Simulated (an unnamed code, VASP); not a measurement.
# Two plane-wave programs on AlAs

```
As Al
1.0
     0.00000    2.86765    2.86765
     2.86765    0.00000    2.86765
     2.86765    2.86765    0.00000
As Al
1 1
Direct
  0.75000 0.75000 0.75000
  0.00000 0.00000 0.00000
```

Alike in both runs: task single point; functional revPBE; dispersion D3(BJ); k mesh 8 × 8 × 8; occupations fermi-dirac, width 0.05 eV; no spin polarisation.

```csv
,VASP,unnamed code
version,VASP 6.6.1,unnamed code
potentials or method,"VASP PAW PBE potentials, release 64 (As, Al)",unnamed-code PAW
plane-wave cutoff (eV),500,420
valence electrons in the cell,8,18
```

|  | VASP | unnamed code | unnamed code less VASP |
| --- | --- | --- | --- |
| gap on the k mesh at the Fermi level (eV) | 1.56 | 1.57 | +0.007 |
| least direct gap on the mesh (eV) | 1.85 | 1.85 | -0.006 |
| pressure (GPa) | -3.5 | -3.6 | -0.10 |

VASP's potentials were made for PBE, not for revPBE. VASP's potentials hold 8 valence electrons a cell and the unnamed code's 18, so a difference there can come from the potentials and not from the codes.

Cost of the runs:

- unnamed code: 3.7 s of wall time on 2 threads of an Intel Xeon at 2.5 GHz (Skylake/Cascade Lake), started by `dft run input.yaml --threads 2 --pin off --max-ram 5120MiB --backend cpu --events-out ev --progress --plain --runs-dir out`.

Each time is that of a single run on a shared host, so it is rough. A run may also have computed things that aren't shown. The unnamed code was a development build.
